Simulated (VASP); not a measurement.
Input of a VASP 6.6.1 run:

INCAR

```
ALGO = Normal
EDIFF = 1E-6
ENCUT = 600
GGA = CA
GGA_COMPAT = F
ISIF = 2
ISMEAR = 0
LASPH = T
LCHARG = T
LELF = T
LREAL = F
LVHAR = T
LWAVE = F
NBANDS = 60
NELM = 120
PREC = Accurate
SIGMA = 0.02
```

Contents of KPOINTS:

```
k-points
0
Gamma
  4 6 4
```

File POSCAR:

```
CaF2
1.0
    5.5936238852      0.0000000000      0.0000000000
    0.0000000000      3.3555985678      0.0000000000
    0.0000000000      0.0000000000      6.6819606669
Ca F
4 8
Direct
    0.2488700716      0.2500000000      0.8811365616
    0.7511299284      0.7500000000      0.1188634384
    0.7488700716      0.2500000000      0.6188634384
    0.2511299284      0.7500000000      0.3811365616
    0.4708325452      0.2500000000      0.1714900657
    0.5291674548      0.7500000000      0.8285099343
    0.9708325452      0.2500000000      0.3285099343
    0.0291674548      0.7500000000      0.6714900657
    0.6450224051      0.7500000000      0.4307106221
    0.3549775949      0.2500000000      0.5692893779
    0.1450224051      0.7500000000      0.0692893779
    0.8549775949      0.2500000000      0.9307106221
```

Potentials or basis: VASP PAW LDA potentials, release 64 (Ca_sv, F).

Run with:

```bash
$ cat potpaw_LDA.64/Ca_sv/POTCAR potpaw_LDA.64/F/POTCAR > POTCAR
$ mpirun -np 1 vasp_std > vasp.out
```

Problem. What does it give for the band gap on the k mesh?

Solution. 8.09 eV.

Problem. Predict the pressure.

Solution. 12.8 GPa.

Problem. Predict the largest force.

Solution. 0.027 eV/Å.

Forces in eV/Å, atoms in the order of the input:
```
Ca   0.011  0.000 -0.022
Ca  -0.011  0.000  0.022
Ca   0.011  0.000  0.022
Ca  -0.011  0.000 -0.022
F   -0.013  0.000  0.024
F    0.013  0.000 -0.024
F   -0.013  0.000 -0.024
F    0.013  0.000  0.024
F    0.001  0.000 -0.002
F   -0.001  0.000  0.002
F    0.001  0.000  0.002
F   -0.001  0.000 -0.002
```

Caveat: the cell stands under pressure. A k mesh can miss the band edges.

Cost: the LDA single point behind this (12 atoms in its input) took 9.8 min of wall time on one MPI rank of virtual AMD Turin. The host was shared, so the time is rough.
